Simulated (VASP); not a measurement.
A run of VASP 6.6.1 is set up as follows.

The input POSCAR:

```
Hg
1.0
   -2.0523017827      2.0523017827      1.7871122587
    2.0523017827     -2.0523017827      1.7871122587
    2.0523017827      2.0523017827     -1.7871122587
Hg
1
Direct
    0.0000000000      0.0000000000      0.0000000000
```

INCAR.step1

```
SYSTEM = Hg
ALGO = Normal ; EDIFF = 1E-4
ENCUT = 520 ; GGA = PE
ISMEAR = -1 ; LASPH = .TRUE.
LCHARG = .FALSE. ; LREAL = .FALSE.
LWAVE = .TRUE. ; NBANDS = 12
NELM = 80 ; PREC = Accurate
SIGMA = 0.08
```

Contents of INCAR.step2:

```
SYSTEM = Hg
ALGO = Normal ; EDIFF = 1E-8
ENCUT = 520 ; ISIF = 2
ISMEAR = -1 ; ISTART = 1
LASPH = .TRUE. ; LCHARG = .FALSE.
LEFG = .TRUE. ; LMIXTAU = .TRUE.
LREAL = .FALSE. ; LWAVE = .FALSE.
METAGGA = R2SCAN ; NBANDS = 12
NELM = 80 ; PREC = Accurate
SIGMA = 0.08
```

KPOINTS

```
k-points
0
G
  13 13 13
  0 0 0
```

Potentials or basis: VASP PAW PBE potentials, release 64 (Hg).

Command:

```console
$ cat potpaw_PBE.64/Hg/POTCAR > POTCAR
$ cp INCAR.step1 INCAR
$ mpirun -np 1 vasp_std > vasp.out
$ cp INCAR.step2 INCAR
$ mpirun -np 1 vasp_std > vasp.out
```

Question: Predict the band gap on the k mesh.

Answer: Zero (bands 6 and 7 overlap by 1.51 eV).

Question: What does it give for the pressure?

Answer: -1.2 GPa.

Stress tensor (GPa, compression positive):
```
-1.28  0.00  0.00
 0.00 -1.28  0.00
 0.00  0.00 -0.98
```

Caveat: without QUAD_EFG the Cq values of the log hold for a quadrupole moment of 1 mb, not for the nuclei; the PAW data sets were made with another functional, which shifts forces and pressure a little; spin-orbit coupling is left out, which moves the levels of the heavy elements.

Cost: the VASP run behind this needed 3.6 min of wall time on one MPI rank of Intel Xeon Platinum 8488C (Sapphire Rapids). The host was shared with other jobs, which can slow a run.
